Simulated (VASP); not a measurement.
# GaSb (I-4m2) in VASP: a series of runs, part 2 of 2

VASP 6.6.1. The steps go on from the part before.

### 3 Single point, PBE

This run uses another cell than the first one, of 23.23 Å³/atom.

Contents of INCAR:

```
  PREC = Accurate
  ENCUT = 520
  EDIFF = 1E-6
  ISMEAR = 0
  SIGMA = 0.15
  LREAL = F
  LASPH = T
  NELM = 80
  ALGO = Normal
  ISIF = 2
  LWAVE = F
  LCHARG = F
  GGA = PE
  NBANDS = 16
```

Contents of KPOINTS:

```
regular mesh
0
Gamma
  16 16 16
```

Contents of POSCAR:

```
GaSb
1.0
   -2.7659365100      2.7659365100      1.5179000000
    2.7659365100     -2.7659365100      1.5179000000
    2.7659365100      2.7659365100     -1.5179000000
Ga Sb
1 1
Direct
    0.2500000000      0.7500000000      0.5000000000
    0.0000000000      0.0000000000      0.0000000000
```

Potentials or basis: VASP PAW PBE potentials, release 64 (Ga_d, Sb).

On the command line:

```sh
$ cat potpaw_PBE.64/Ga_d/POTCAR potpaw_PBE.64/Sb/POTCAR > POTCAR
$ mpirun -np 1 vasp_std > vasp.out
```

OUTCAR:

```text
PREC = Accurate
   ENCUT = 520
   EDIFF = 1E-6
   ISMEAR = 0
   LREAL = F
   LASPH = T
   NELM = 80
   ISIF = 2
   GGA = PE

 ion  position               nearest neighbor table
   1  0.250  0.750  0.500-   2 2.87   2 2.87   2 2.87   2 2.87
   2  0.000  0.000  0.000-   1 2.87   1 2.87   1 2.87   1 2.87

  LATTYP: Found a body centered tetragonal cell.
 ALAT       =     5.5318730200
 C/A-ratio  =     0.5487833848

  Lattice vectors:

 A1 = (  -2.7659365100,   2.7659365100,   1.5179000000)
 A2 = (   2.7659365100,  -2.7659365100,   1.5179000000)
 A3 = (   2.7659365100,   2.7659365100,  -1.5179000000)

Analysis of symmetry for initial positions (statically):
=====================================================================
 Subroutine PRICEL returns:
 Original cell was already a primitive cell.

 Routine SETGRP: Setting up the symmetry group for a
 body centered tetragonal supercell.

 Subroutine GETGRP returns: Found  8 space group operations
 (whereof  8 operations were pure point group operations)
 out of a pool of 16 trial point group operations.

The static configuration has the point symmetry D_2d.

Analysis of symmetry for dynamics (positions and initial velocities):
=====================================================================
 Subroutine PRICEL returns:
 Original cell was already a primitive cell.

 Routine SETGRP: Setting up the symmetry group for a
 body centered tetragonal supercell.

 Subroutine GETGRP returns: Found  8 space group operations
 (whereof  8 operations were pure point group operations)
 out of a pool of 16 trial point group operations.

The dynamic configuration has the point symmetry D_2d.

 Subroutine INISYM returns: Found  8 space group operations
 (whereof  8 operations are pure point group operations),
 and found     1 'primitive' translations

----------------------------------------------------------------------------------------

                                     Primitive cell

  volume of cell :      46.4502

  direct lattice vectors                    reciprocal lattice vectors
    -2.765936510  2.765936510  1.517900000     0.000000000  0.180770599  0.329402464
     2.765936510 -2.765936510  1.517900000     0.180770599  0.000000000  0.329402464
     2.765936510  2.765936510 -1.517900000     0.180770599  0.180770599  0.000000000

  length of vectors
     4.195811002  4.195811002  4.195811002     0.375744584  0.375744584  0.255648233

  position of ions in fractional coordinates (direct lattice)
     0.250000000  0.750000000  0.500000000
     0.000000000  0.000000000  0.000000000

  ion indices of the primitive-cell ions
   primitive index   ion index
                 1           1
                 2           2

----------------------------------------------------------------------------------------

 KPOINTS: regular mesh

Automatic generation of k-mesh.
 Grid dimensions read from file:
 generate k-points for:   16   16   16

 Generating k-lattice:

  Cartesian coordinates                     Fractional coordinates (reciprocal lattice)
     0.000000000  0.011298162  0.020587654     0.062500000  0.000000000  0.000000000
     0.011298162  0.000000000  0.020587654     0.000000000  0.062500000  0.000000000
     0.011298162  0.011298162  0.000000000     0.000000000  0.000000000  0.062500000

  Length of vectors
     0.023484037  0.023484037  0.015978015

  Shift w.r.t. Gamma in fractional coordinates (k-lattice)
     0.000000000  0.000000000  0.000000000

 Subroutine IBZKPT returns following result:
 ===========================================

 Found    349 irreducible k-points:

 Following reciprocal coordinates:
            Coordinates               Weight
  0.000000  0.000000  0.000000      1.000000
  0.062500  0.000000 -0.000000      8.000000
  0.125000  0.000000 -0.000000      8.000000
  0.187500  0.000000 -0.000000      8.000000
  0.250000  0.000000 -0.000000      8.000000
  0.312500  0.000000  0.000000      8.000000
[... 16 lines left out ...]
 -0.125000  0.062500  0.000000     16.000000
 -0.062500  0.062500  0.000000      4.000000
 [... further k-points ...]
   k-points           NKPTS =    349   k-points in BZ     NKDIM =    349   number of bands    NBANDS=     16
   number of dos      NEDOS =    301   number of ions     NIONS =      2
   total plane-waves  NPLWV =  32768
   dimension x,y,z NGX =    32 NGY =   32 NGZ =   32
   dimension x,y,z NGXF=    64 NGYF=   64 NGZF=   64
   ions per type =               1   1
   NGX,Y,Z   is equivalent  to a cutoff of  12.68, 12.68, 12.68 a.u.
   NGXF,Y,Z  is equivalent  to a cutoff of  25.36, 25.36, 25.36 a.u.
 SYSTEM =  unknown system
   PREC   = accura    normal or accurate (medium, high low for compatibility)
   ISTART =      0    job   : 0-new  1-cont  2-samecut
   ICHARG =      2    charge: 1-file 2-atom 10-const
   ISPIN  =      1    spin polarized calculation?
   LNONCOLLINEAR =      F non collinear calculations
   LSORBIT =      F    spin-orbit coupling
   LASPH  =      T    aspherical Exc in radial PAW
   ENCUT  =  520.0 eV  38.22 Ry    6.18 a.u.   7.80  7.80  7.80*2*pi/ulx,y,z
   NELM   =     80;   NELMIN=  2; NELMDL= -5     # of ELM steps
   EDIFF  = 0.1E-05   stopping-criterion for ELM
   LREAL  =      F    real-space projection
   EDIFFG = 0.1E-04   stopping-criterion for IOM
   NSW    =      0    number of steps for IOM
   IBRION =     -1    ionic relax: 0-MD 1-quasi-New 2-CG
   NFREE  =      0    steps in history (QN), initial steepest desc. (CG)
   ISIF   =      2    stress and relaxation
   ISYM   =      2    0-nonsym 1-usesym 2-fastsym
   POTIM  = 0.5000    time-step for ionic-motion
   TEBEG  =    0.0;   TEEND  =   0.0 temperature during run
   PSTRESS=    0.0 pullay stress
   NELECT =      18.0000    total number of electrons
   NUPDOWN=      -1.0000    fix difference up-down
   EMIN   =  10.00;   EMAX   =-10.00  energy-range for DOS
   EFERMI =   0.00;   METHOD = LEGACY
   ISMEAR =     0;   SIGMA  =   0.15  broadening in eV -4-tet -1-fermi 0-gaus
   EFERMI_NEDOS =   21; number of points for ismear=-14 and -15
   IALGO  =     38    algorithm
   IMIX   =      4    mixing-type and parameters
     AMIX     =   0.40;   BMIX     =  1.00
     AMIX_MAG =   1.60;   BMIX_MAG =  1.00
  volume/ion in A,a.u.               =      23.23       156.73
  Fermi-wavevector in a.u.,A,eV,Ry     =   1.193539  2.255461 19.381968  1.424534
  Thomas-Fermi vector in A             =   2.329551
   LORBIT       =      0    0 simple, 1 ext, 2 COOP (PROOUT), +10 PAW based schemes
   GGA     = PE    functional components
   LHFCALC =     F    Hartree Fock is set to
   AEXX    =    0.0000 exact exchange contribution
   IVDW    =     0    specifies the selected vdW correction
   LEPSILON=     F    determine dielectric tensor
   LRPA    =     F    only Hartree local field effects (RPA)
 non-spin polarized calculation
 Gauss-broadening in eV      SIGMA  =   0.15
  energy-cutoff  :      520.00
  volume of cell :       46.45
 maximum number of plane-waves:      1270
   NGX = 15   NGY = 15   NGZ = 15

 number of electron      17.9999988 magnetization

 Free energy of the ion-electron system (eV)
  ---------------------------------------------------
  ext. energy  EPLUGINS =         0.00000000
  ---------------------------------------------------
  free energy    TOTEN  =        -6.97268896 eV

  energy without entropy =       -6.96373176  energy(sigma->0) =       -6.96821036

 E-fermi :   7.0149     XC(G=0): -10.4117

 val. band max:        7.0065154669   @ k =  -0.1875   0.5000   0.1250
 cond. band min:       7.0198061652   @ k =  -0.3125   0.5000   0.3125
 fundamental gap:      0.0132906983
 Fermi energy:         7.0148842876

 k-point     1 :       0.0000    0.0000    0.0000
  band No.  band energies     occupation
      1      -8.0040      2.00000
      2      -7.8963      2.00000
      3      -7.8906      2.00000
      4      -7.8472      2.00000
      5      -7.8472      2.00000
      6      -5.2635      2.00000
[... 8 lines left out ...]
     15      17.3390      0.00000
     16      17.3654      0.00000

 k-point     2 :       0.0625    0.0000   -0.0000
  band No.  band energies     occupation
      1      -7.9969      2.00000
      2      -7.8967      2.00000
      3      -7.8896      2.00000
      4      -7.8503      2.00000
      5      -7.8503      2.00000
      6      -5.1819      2.00000
[... 8 lines left out ...]
     15      17.2216      0.00000
     16      17.7388      0.00000
[... 387 lines left out ...]
      5      -7.8497      2.00000
      6      -5.1146      2.00000
[... 8 lines left out ...]
     15      17.3097      0.00000
     16      17.6190      0.00000

 k-point    24 :      -0.0625    0.0625    0.0000
  band No.  band energies     occupation
      1      -8.0035      2.00000
      2      -7.8972      2.00000
      3      -7.8901      2.00000
      4      -7.8473      2.00000
      5      -7.8469      2.00000
      6      -5.2298      2.00000
[... 8 lines left out ...]
     15      17.2862      0.00000
     16      17.5571      0.00000

 [... further k-points ...]
[... 5 lines left out ...]
  --------------------------------------------------------------------------------------
  -------------------------------------------------------------------------------------
  Total        0.4496968      0.4496968      1.1121902      0.0000000     -0.0000000      0.0000000
  in kB       15.5111078     15.5111078     38.3620728      0.0000000     -0.0000000      0.0000000
  external PRESSURE =      23.1280961 kB  Pullay stress =       0.0000000 kB

 VOLUME and BASIS-vectors are now :
 -----------------------------------------------------------------------------
  energy-cutoff  :      520.00
  volume of cell :       46.45
      direct lattice vectors                 reciprocal lattice vectors
    -2.765936510  2.765936510  1.517900000     0.000000000  0.180770599  0.329402464
     2.765936510 -2.765936510  1.517900000     0.180770599  0.000000000  0.329402464
     2.765936510  2.765936510 -1.517900000     0.180770599  0.180770599  0.000000000

 POSITION                                       TOTAL-FORCE (eV/Angst)
 -----------------------------------------------------------------------------------
      2.76594     -0.00000      0.75895        -0.000000      0.000000     -0.000000
      0.00000      0.00000      0.00000         0.000000     -0.000000      0.000000
 -----------------------------------------------------------------------------------
    total drift:                                0.000000     -0.000000     -0.000000

  FREE ENERGIE OF THE ION-ELECTRON SYSTEM (eV)
  ---------------------------------------------------
  free  energy   TOTEN  =        -6.9726889595 eV

  energy  without entropy=       -6.9637317574  energy(sigma->0) =       -6.96821036
```

Run time: 66 s. Hardware: 1 thread of Intel Xeon 6975P-C (Granite Rapids), shared host; peak memory 0.39 GiB.

Results:

```yaml
Free_energy: -6.9727 eV
Pressure: 2.3 GPa
Band_gap_on_the_k_mesh: zero (bands 9 and 10 overlap by 4.60 eV)
```

Caveat: spin-orbit coupling is left out, which moves the levels of the heavy elements.

### 4 Single point, PBE

This run uses another cell than the first one, of 23.32 Å³/atom.

Contents of INCAR:

```
SYSTEM = GaSb
PREC = Accurate
ENCUT = 520
EDIFF = 1E-6
ISMEAR = 0
SIGMA = 0.15
LREAL = .FALSE.
LASPH = .TRUE.
NELM = 60
ALGO = Normal
ISIF = 2
LWAVE = .FALSE.
LCHARG = .FALSE.
GGA = PE
NBANDS = 16
```

Contents of KPOINTS:

```
Automatic mesh
0
G
  16 16 16
  0 0 0
```

Contents of POSCAR:

```
GaSb
1.0
   -2.8950000000      2.8950000000      1.3914000000
    2.8950000000     -2.8950000000      1.3914000000
    2.8950000000      2.8950000000     -1.3914000000
Ga Sb
1 1
Direct
    0.2500000000      0.7500000000      0.5000000000
    0.0000000000      0.0000000000      0.0000000000
```

On the command line:

```sh
$ cat potpaw_PBE.64/Ga_d/POTCAR potpaw_PBE.64/Sb/POTCAR > POTCAR
$ mpirun -np 1 vasp_std > vasp.out
```

Run time: 61 s. Hardware: 1 thread of Intel Xeon 6975P-C (Granite Rapids), shared host; peak memory 0.39 GiB.

It converged, with:

```yaml
Free_energy: -6.7649 eV
Pressure: 4.3 GPa
Band_gap_on_the_k_mesh: zero (bands 9 and 10 overlap by 3.41 eV)
```

Stress tensor (GPa, compression positive):
```
-0.59  0.00  0.00
 0.00 -0.59  0.00
 0.00  0.00 14.04
```

Levels at points of the mesh, in eV from the Fermi level:
| k point | band 5 | band 6 | band 7 | band 8 | band 9 | band 10 | band 11 | band 12 | band 13 | band 14 |
| --- | --- | --- | --- | --- | --- | --- | --- | --- | --- | --- |
| (0.00, 0.00, 0.00) | -14.71 | -12.39 | -4.63 | -2.69 | -2.69 | 2.78 | 5.72 | 5.72 | 8.33 | 8.91 |
| (0.50, 0.00, 0.00) | -14.64 | -7.13 | -5.50 | -2.51 | -1.35 | -0.60 | 2.75 | 3.20 | 5.02 | 7.25 |
| (0.50, 0.50, 0.00) | -14.71 | -11.31 | -8.38 | -1.07 | 0.60 | 1.03 | 1.05 | 7.94 | 10.10 | 10.19 |
| (0.50, 0.50, 0.50) | -14.71 | -10.49 | -6.68 | -5.30 | -5.30 | 7.28 | 8.27 | 8.27 | 8.73 | 12.44 |

Caveat: the stress differs along the axes, from -1 to 14 GPa; spin-orbit coupling is left out, which moves the levels of the heavy elements.

### 5 Summary

| cell | gap on the mesh (eV) | pressure (GPa) |
| --- | --- | --- |
| a = 4.135 Å, angles 98.4, 98.4, 135.0°, 2 atoms | none | 2.9 |
| a = 4.196 Å, angles 97.5, 97.5, 137.6°, 2 atoms | none | 2.3 |
| a = 4.324 Å, angles 95.9, 95.9, 142.5°, 2 atoms | none | 4.3 |

Alike in all rows: task single point; level PBE; potentials or basis VASP PAW PBE potentials, release 64 (Ga_d, Sb); no spin polarisation; k mesh 16 × 16 × 16; cutoff (eV) 520; smearing gaussian 0.15 eV.

Caveats: spin-orbit coupling is left out, which moves the levels of the heavy elements; the stress differs along the axes, from -1 to 14 GPa (at least some runs).

Absolute energies hang on the potentials; compare differences alone.

The gap in the log of VASP goes by the Fermi energy; the results here count the filled bands.